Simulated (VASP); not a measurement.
A run of VASP 6.6.1 is set up as follows.

The input INCAR:

```
SYSTEM = YbAs2
PREC = Accurate
ENCUT = 520
EDIFF = 1E-6
ISMEAR = -1
SIGMA = 0.1
LREAL = .FALSE.
LASPH = .TRUE.
NELM = 100
ALGO = Normal
ISIF = 2
LWAVE = .FALSE.
LCHARG = .FALSE.
GGA = PE
NBANDS = 43
```

The input KPOINTS:

```
Automatic mesh
0
G
  6 6 6
  0 0 0
```

The input POSCAR:

```
YbAs2
1.0
    0.0000000000      4.1686250000      0.0000000000
    4.1686250000      0.0000000000      0.0000000000
    2.0843130000      2.0843130000     -6.8773570000
As Yb
4 2
Direct
    0.4167000000      0.4167000000      0.1666000000
    0.1667000000      0.6667000000      0.6666000000
    0.3333000000      0.8333000000      0.3334000000
    0.5833000000      0.5833000000      0.8334000000
    0.0000000000      0.0000000000      0.0000000000
    0.7500000000      0.2500000000      0.5000000000
```

Potentials or basis: VASP PAW PBE potentials, release 64 (As, Yb).

Run with:

```console
$ cat potpaw_PBE.64/As/POTCAR potpaw_PBE.64/Yb/POTCAR > POTCAR
$ mpirun -np 1 vasp_std > vasp.out
```

Question: Predict the pressure.

Answer: 17.5 GPa.

Question: What does it give for the band gap on the k mesh?

Answer: Zero (bands 34 and 35 overlap by 0.51 eV).

Question: Predict the largest force.

Answer: 1.326 eV/Å.

Forces on the atoms (eV/Å):
```
As   0.000  0.000 -1.326
As   0.000  0.000 -1.326
As   0.000  0.000  1.326
As   0.000  0.000  1.326
Yb   0.000  0.000  0.000
Yb   0.000  0.000  0.000
```

Caveat: the stress differs along the axes, from 11 to 31 GPa; spin-orbit coupling is left out, which moves the levels of the heavy elements; forces of over 1 eV/Å act on the atoms, so gaps and moduli don't describe the material at rest. Spin polarisation is off, so any magnetic state and its effect on volume and gap are missing.

Cost: the PBE single point behind this (6 atoms in its input) needed 7.4 min (wall time) on one MPI rank of AMD EPYC 7R13 (Zen 3). The host was shared, so the time is rough.
